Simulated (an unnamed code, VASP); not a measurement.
Two plane-wave programs on MnO

The input INCAR:

```
SYSTEM = MnO
  PREC = Accurate
  ENCUT = 1340
  EDIFF = 1E-6
  ISMEAR = 0
  SIGMA = 0.1
  LREAL = .FALSE.
  LASPH = .TRUE.
  NELM = 200
  ALGO = Normal
  ISIF = 2
  LWAVE = .FALSE.
  LCHARG = .FALSE.
  ISPIN = 2
  MAGMOM = 4 0
  LORBIT = 11
  LMAXMIX = 4
  GGA = PE
  NBANDS = 22
  GGA_COMPAT = .FALSE.
```

KPOINTS

```
Automatic mesh
0
G
  6 6 6
  0 0 0
```

Contents of POSCAR:

```
MnO
1.0
    0.0000000000      2.5443376084      2.5443376084
    2.5443376084      0.0000000000      2.5443376084
    2.5443376084      2.5443376084      0.0000000000
Mn O
1 1
Direct
    0.0000000000      0.0000000000      0.0000000000
    0.7500000000      0.7500000000      0.7500000000
```

Input for the unnamed code:

```yaml
crystal:
  lattice:
    - [0.0, 2.5443376084, 2.5443376084]
    - [2.5443376084, 0.0, 2.5443376084]
    - [2.5443376084, 2.5443376084, 0.0]
  atoms:
    - { symbol: Mn, position: [0.0, 0.0, 0.0], spin: 4.0 }
    - { symbol: O, position: [0.75, 0.75, 0.75] }
basis:
  ecutwfc: 420
kpoints:
  mp_grid: { grid: [6, 6, 6] }
hamiltonian:
  xc: pbe
scf:
  occupations: { method: gaussian, width: 0.1 }
  lower_state_search: "off"
output:
  forces: true
  stress: true
  eigenvalues: true
  populations: true
magnetization:
  spin_polarized: true
```

Alike in both runs: task single point; functional PBE; k mesh 6 × 6 × 6; occupations gaussian, width 0.1 eV; collinear spin.

|  | VASP | unnamed code |
| --- | --- | --- |
| version | VASP 6.6.1 | unnamed code |
| potentials or method | VASP PAW PBE potentials, release 64 (Mn_sv, O_h), cutoff 1340 eV | scalar-relativistic, plane waves, PAW |
| valence electrons in the cell | 21 | 21 |

The unnamed code gave:

| Property | Result |
| --- | --- |
| gap on the k mesh at the Fermi level (eV) | none |
| pressure (GPa) | -13.8 |
| net moment per atom (μB) | 2.50 |
| size of the moment on the site where the two differ most (μB) | 4.15 |

**Question.** What did VASP give for the same quantities?

**Answer.** gap on the k mesh at the Fermi level (eV): none; pressure (GPa): -14.1; net moment per atom (μB): 2.50; size of the moment on the site where the two differ most (μB): 4.28.

Site moments also hang on the region over which each program counts them. A gap of «none» marks a metal or a gap that the smearing closes. With one functional, cell and mesh, what is left measures potentials, basis and numerics.
